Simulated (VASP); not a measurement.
Set up this calculation in VASP 6.6.1, as the native input.

* Task: single point
* Functional: PBE
* Potentials or basis: VASP PAW PBE potentials, release 64 (V_sv, Mo_sv, Se)
* Cutoff: 520 eV
* k mesh: 6 × 6 × 1
* Occupations: gaussian, width 0.1 eV
* Spin: collinear spin, ferromagnetic start
* Starting moments: [0.69, 0.69, 0.69, 0.0, 0.0, 0.0, 0.0, 0.0, 0.0, 0.0, 0.0, 0.0] μB
* Dipole correction: no
* Further INCAR settings: ALGO = Normal; EDIFF = 1e-06; NBANDS = 66

The structure of V3MoSe8 lies in POSCAR:

```
V3MoSe8
1.0
    3.3346734000      0.0000000000      0.0000000000
   -1.6673367000      2.8879119000      0.0000000000
    0.0000000000      0.0000000000     28.2620298000
V Mo Se
3 1 8
Direct
    0.0000000000      0.0000000000      0.7510920000
    0.0000000000      0.0000000000      0.0000000000
    0.0000000000      0.0000000000      0.2489080000
    0.0000000000      0.0000000000      0.5000000000
    0.3333333000      0.6666667000      0.8069550000
    0.3333333000      0.6666667000      0.0558850000
    0.3333333000      0.6666667000      0.3047970000
    0.3333333000      0.6666667000      0.5599610000
    0.6666667000      0.3333333000      0.9441150000
    0.6666667000      0.3333333000      0.1930450000
    0.6666667000      0.3333333000      0.4400390000
    0.6666667000      0.3333333000      0.6952030000
```

One way to write it, as run:

INCAR

```
PREC = Accurate
ENCUT = 520
EDIFF = 1E-6
ISMEAR = 0
SIGMA = 0.1
LREAL = F
LASPH = T
NELM = 150
ALGO = Normal
ISIF = 2
LWAVE = F
LCHARG = F
ISPIN = 2
MAGMOM = 0.69 0.69 0.69 0 0 0 0 0 0 0 0 0
LORBIT = 11
LMAXMIX = 4
GGA = PE
NBANDS = 66
```

KPOINTS

```
regular mesh
0
Gamma
  6 6 1
```

Potentials or basis: VASP PAW PBE potentials, release 64 (V_sv, Mo_sv, Se).

The run is started by

```sh
$ cat potpaw_PBE.64/V_sv/POTCAR potpaw_PBE.64/Mo_sv/POTCAR potpaw_PBE.64/Se/POTCAR > POTCAR
$ mpirun -np 1 vasp_std > vasp.out
```

It gave:

| Quantity | Value |
| --- | --- |
| Pressure | 0.1 GPa |
| Largest force | 0.062 eV/Å |
| Net moment | 1.83 μB per cell |
| Site moments | V +0.66, +0.65 (each value once); Mo -0.00; Se -0.04, -0.00 (each value once) μB |
| Valence electrons inside the program's atomic spheres | V 11.47; Mo 12.31; Se 3.85, 3.83 (each value once) |

Caveat: the k points lie up to 0.36 Å⁻¹ apart; this functional lacks dispersion, which binds layers or chains, so the pressure and a relaxed spacing across them are unreliable.

Wall time 29 min on 1 thread of Intel(R) Xeon(R) Processor (Emerald Rapids), on a shared host, peak memory 0.66 GiB.
